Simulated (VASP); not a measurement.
## FeCu: single point with PBEsol

FeCu:

```xyz
2
Lattice="1.4634 -2.0227 0.0000 1.4634 2.0227 0.0000 0.0000 0.0000 4.2104" Properties=species:S:1:pos:R:3 pbc="T T T"
Fe    0.0000    0.0000    0.0000
Cu    1.4634    0.0000    2.1052
```

* Program: VASP 6.6.1
* Task: single point
* Functional: PBEsol
* Potentials or basis: VASP PAW PBE potentials, release 64 (Fe, Cu)
* Cutoff: 520 eV
* k mesh: 12 × 12 × 7
* Occupations: gaussian, width 0.1 eV
* Spin: collinear spin, ferromagnetic start
* Starting moments: [3.5, 0.0] μB
* Dipole correction: no
* Further INCAR settings: ALGO = Normal; EDIFF = 1e-07; NBANDS = 20

```
Pressure                                              : -13.1 GPa
Net moment                                            : 2.68 μB per cell
Site moments                                          : Fe +2.63; Cu +0.06 μB
Valence electrons inside the program's atomic spheres : Fe 7.04; Cu 9.99
```

Stress tensor (GPa, compression positive):
```
-13.21   0.00   0.00
  0.00 -13.76   0.00
  0.00   0.00 -12.46
```

Levels at points of the mesh, in eV from the Fermi level:
Spin up:
```
           k point  band 7  band 8  band 9  band 10  band 11  band 12  band 13  band 14  band 15  band 16
(0.00, 0.00, 0.00)   -2.22   -2.20   -1.39    -1.37    -1.03    -0.60     4.59    17.28    17.72    21.37
(0.50, 0.00, 0.00)   -2.36   -2.11   -1.56    -1.08     0.34     1.40     8.67     8.73     8.96    10.05
(0.50, 0.50, 0.00)   -1.60   -1.33   -1.12    -0.06     0.06     5.37     8.18     8.32     8.37    13.63
```
Spin down:
```
           k point  band 4  band 5  band 6  band 7  band 8  band 9  band 10  band 11  band 12  band 13
(0.00, 0.00, 0.00)   -2.53   -2.34   -2.09   -1.36   -0.94   -0.47     1.39     1.44     1.61     5.63
(0.50, 0.00, 0.00)   -3.05   -2.23   -2.00   -1.67   -1.27    0.48     1.31     1.73     3.26     8.86
(0.50, 0.50, 0.00)   -3.20   -1.49   -0.97    0.05    0.12    0.79     0.90     2.38     6.30     8.32
```

Wall time 88 s on 1 thread of AMD EPYC 9R45 96-Core Processor (Zen 5), with other jobs on the host, peak memory 0.22 GiB.

Caveat: the cell stands under tension; the PAW data sets were made with another functional, which shifts forces and pressure a little.
